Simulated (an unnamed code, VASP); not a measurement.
Zr3N2: VASP beside the unnamed code

```
CELL_PARAMETERS angstrom
2.74348 1.58395 5.08980
-2.74348 1.58395 5.08980
0.00000 -3.16790 5.08980
ATOMIC_POSITIONS crystal
Zr 0.42322 0.07678 0.75000
Zr 0.07678 0.75000 0.42322
Zr 0.75000 0.42322 0.07678
Zr 0.25000 0.57678 0.92322
Zr 0.92322 0.25000 0.57678
Zr 0.57678 0.92322 0.25000
N 0.33838 0.33838 0.33838
N 0.16162 0.16162 0.16162
N 0.83838 0.83838 0.83838
N 0.66162 0.66162 0.66162
```

Change from the starting cell: equal strain along all axes, cell held, atoms relaxed: -2.0 %.

Alike in both runs: functional PBEsol; k mesh 12 × 12 × 12; occupations gaussian, width 0.1 eV; no spin polarisation.

The unnamed code relaxed the structure, and its values are those at the end. VASP's run is a single point on that final structure, the one shown.

|  | VASP | unnamed code |
| --- | --- | --- |
| version | VASP 6.6.1 | unnamed code |
| potentials or method | VASP PAW PBE potentials, release 64 (Zr_sv, N) | scalar-relativistic, plane waves, PAW |
| plane-wave cutoff (eV) | 520 | 420 |
| valence electrons in the cell | 92 | 92 |

The unnamed code gave:

```
gap on the k mesh at the Fermi level (eV) : none
pressure (GPa)                            : 14.5
rms of the force components (eV/Å)        : 0.000
```

Q: Which values does VASP return?

A: gap on the k mesh at the Fermi level (eV): none; pressure (GPa): 14.9; rms of the force components (eV/Å): 0.004.

VASP's potentials were made for PBE, not for PBEsol. A gap of «none» marks a metal or a gap that the smearing closes. The unnamed code's warnings: stress scf threshold loose.

Time and hardware:

- unnamed code: 221 s of wall time on 2 threads of an Arm Neoverse V1, started by `dft run input.yaml --threads 2 --pin off --max-ram 5120MiB --backend cpu --events-out ev --progress --plain --runs-dir out`.

Each time is that of a single run on a shared host, so it is rough. The unnamed code's time covers its whole relaxation, of 5 steps. The unnamed code was a development build.
